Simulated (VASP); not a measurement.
Runs of VASP 6.6.1 on CeH2. The structure is that of space group Fm-3m (No. 225), or close to it. The cells are those of the table. 

```tsv
cell	gap on the mesh (eV)	pressure (GPa)	moment (μB)
a = 4.105 Å, angles 60.0°, 3 atoms	none	(c)	1.07
a = 4.055 Å, angles 60.0°, 3 atoms	none	-10.0	1.03
a = 4.005 Å, angles 60.0°, 3 atoms	none	-8.9	0.98
a = 3.899 Å, angles 60.0°, 3 atoms	none	-5.5	0.82
a = 3.953 Å, angles 60.0°, 3 atoms	none	-7.4	0.91
a = 3.788 Å, angles 60.0°, 3 atoms	none	-0.2	(a)
a = 3.844 Å, angles 60.0°, 3 atoms	none	(b)	0.73
```

Alike in all rows: task single point; level LDA; potentials or basis VASP PAW LDA potentials, release 64 (Ce, H); spin collinear, ferromagnetic start; k mesh 9 × 9 × 9; cutoff (eV) 520; smearing gaussian 0.1 eV.

**Question.** Estimate the missing entries.

**Answer.** (a) 0.65; (b) -3.3; (c) -10.9.

Caveats: the magnetic or orbital state may not be the lowest; spin-orbit coupling is left out, which moves the levels of the heavy elements; semilocal functionals describe open f shells poorly, which spoils levels, moments and volumes; the cell stands under tension (at least some runs).

A k mesh can miss the band edges, and the runs leave out spin-orbit coupling on Ce.

A gap of «none» marks levels without a gap at the run's occupations.

Timing: 7 timed runs behind this (LDA single point; inputs of 3 atoms) took 39 s to 1.8 min of wall time each (median 66 s), on one MPI rank of Intel Xeon 8481C. Launch command: `mpirun -np 1 vasp_std > vasp.out`. The hosts were shared with other jobs.
